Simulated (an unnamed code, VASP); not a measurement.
One calculation of ZnSnP2, two programs

Contents of INCAR:

```
SYSTEM = ZnSnP2
PREC = Accurate
ENCUT = 500
EDIFF = 1E-6
ISMEAR = 0
SIGMA = 0.05
LREAL = .FALSE.
LASPH = .TRUE.
NELM = 120
ALGO = Normal
ISIF = 2
LWAVE = .FALSE.
LCHARG = .FALSE.
GGA = PS
NBANDS = 46
GGA_COMPAT = .FALSE.
```

KPOINTS

```
regular mesh
0
G
  8 8 8
  0 0 0
```

File POSCAR:

```
ZnSnP2
1.0
   -2.6700500000      2.6700500000      5.6407460960
    2.6700500000     -2.6700500000      5.6407460960
    2.6700500000      2.6700500000     -5.6407460960
Zn Sn P
2 2 4
Direct
    0.7500000000      0.2500000000      0.5000000000
    0.0000000000      0.0000000000      0.0000000000
    0.2500000000      0.7500000000      0.5000000000
    0.5000000000      0.5000000000      0.0000000000
    0.3750000000      0.3504879709      0.4754879709
    0.6495120291      0.1250000000      0.0245120291
    0.1004879709      0.6250000000      0.9754879709
    0.8750000000      0.8995120291      0.5245120291
```

Input for the unnamed code:

```yaml
crystal:
  lattice:
    - [-2.67005, 2.67005, 5.640746096]
    - [2.67005, -2.67005, 5.640746096]
    - [2.67005, 2.67005, -5.640746096]
  atoms:
    - { symbol: Zn, position: [0.75, 0.25, 0.5] }
    - { symbol: Zn, position: [0.0, 0.0, 0.0] }
    - { symbol: Sn, position: [0.25, 0.75, 0.5] }
    - { symbol: Sn, position: [0.5, 0.5, 0.0] }
    - { symbol: P, position: [0.375, 0.3504879709, 0.4754879709] }
    - { symbol: P, position: [0.6495120291, 0.125, 0.0245120291] }
    - { symbol: P, position: [0.1004879709, 0.625, 0.9754879709] }
    - { symbol: P, position: [0.875, 0.8995120291, 0.5245120291] }
basis:
  ecutwfc: 520.0
kpoints:
  mp_grid: { grid: [8, 8, 8] }
hamiltonian:
  xc: pbesol
scf:
  occupations: { method: gaussian, width: 0.05 }
output:
  forces: true
  stress: true
  eigenvalues: true
```

Alike in both runs: task single point; functional PBEsol; k mesh 8 × 8 × 8; occupations gaussian, width 0.05 eV; no spin polarisation.

|  | VASP | unnamed code |
| --- | --- | --- |
| version | VASP 6.6.1 | unnamed code |
| potentials or method | VASP PAW PBE potentials, release 64 (Zn, Sn_d, P) | scalar-relativistic, plane waves, PAW |
| plane-wave cutoff (eV) | 500 | 520 |
| valence electrons in the cell | 72 | 72 |

The unnamed code gave:

| Property | Result |
| --- | --- |
| gap on the k mesh at the Fermi level (eV) | 0.80 |
| least direct gap on the mesh (eV) | 1.18 |
| pressure (GPa) | 9.6 |
| traceless stress, the component that is largest in VASP (GPa) | -2.12 |
| rms of the force components (eV/Å) | 0.137 |

Question: Estimate VASP's values.

Answer: gap on the k mesh at the Fermi level (eV): 0.80; least direct gap on the mesh (eV): 1.18; pressure (GPa): 9.7; traceless stress, the component that is largest in VASP (GPa): -2.11; rms of the force components (eV/Å): 0.124.

VASP's potentials were made for PBE, not for PBEsol. Atom by atom the forces differ by 0.013 eV/Å (rms over components). With one functional, cell and mesh, what is left measures potentials, basis and numerics.

Run times:

|  | unnamed code | VASP |
| --- | --- | --- |
| wall time | 19 s | not given |
| run on | 2 threads | 1 core |
| processor | Intel Xeon 6975P-C (Granite Rapids) | Intel Xeon Platinum 8559C (Emerald Rapids) |
| launch command | `dft run input.yaml --threads 2 --pin off --max-ram 4096MiB --backend cpu --events-out ev --progress --plain --runs-dir out` | `mpirun -np 1 vasp_std > vasp.out` |

Each time is that of a single run on a host shared with other jobs, which can slow it. A time includes anything else that the run computed. The unnamed code was a development build.
